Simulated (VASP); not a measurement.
MgZr2O3:

```
CELL_PARAMETERS angstrom
4.26798 0.00000 0.00000
0.00000 4.26798 0.00000
0.00000 0.00000 4.68462
ATOMIC_POSITIONS crystal
Mg 0.00000 0.00000 0.00000
Zr 0.00000 0.00000 0.50000
Zr 0.50000 0.50000 0.50000
O 0.00000 0.50000 0.50000
O 0.50000 0.00000 0.50000
O 0.50000 0.50000 0.00000
```

The cell was generated, and may not be a known phase.

| Quantity | Value |
| --- | --- |
| Program | VASP 6.6.1 |
| Task | relaxation of cell and atoms |
| Functional | PBE |
| Potentials or basis | VASP PAW PBE potentials, release 64 (Mg, Zr_sv, O) |
| Cutoff | 600 eV |
| k mesh | 3 × 3 × 3 |
| Occupations | gaussian, width 0.15 eV |
| Spin | no spin polarisation |

At the start: pressure 14.1 GPa; volume 14.22 Å³/atom.

Task: Where does the relaxation end?

Result: Over 6 steps the energy falls by 117.9 meV/atom and the volume is 16.21 Å³/atom (+14.0 %); space group P4/mmm (No. 123, to 0.1 Å) before and after.

The path:
| step | energy change (eV) | largest force (eV/Å) | pressure (GPa) | volume (Å³) |
| --- | --- | --- | --- | --- |
| 1 | 0.0000 | 0.0000 | 14.09 | 85.33 |
| 2 | -0.5229 | 0.0000 | -6.79 | 101.58 |
| 3 | -0.5882 | 0.0000 | -2.55 | 96.87 |
| 4 | -0.6982 | 0.0000 | 2.00 | 95.73 |
| 5 | -0.7028 | 0.0000 | 1.14 | 95.92 |
| 6 | -0.7074 | 0.0000 | -0.16 | 97.26 |

Final structure:
```
Mg Zr O
1.0
     4.30494    0.00000    0.00000
     0.00000    4.30494    0.00000
     0.00000    0.00000    5.24800
Mg Zr O
1 2 3
Direct
  0.00000 0.00000 0.00000
  0.00000 0.00000 0.50000
  0.50000 0.50000 0.50000
  0.00000 0.50000 0.50000
  0.50000 0.00000 0.50000
  0.50000 0.50000 0.00000
```

Caveat: the k points lie up to 0.49 Å⁻¹ apart in the final cell, too coarse for converged energies and pressures of a metal.

Run time: the PBE cell relaxation behind this (6 atoms in its input) needed 4.8 min (wall time) on one MPI rank of Intel Xeon 8259CL. The command was `mpirun -np 1 vasp_std > vasp.out`. The host was shared with other jobs.
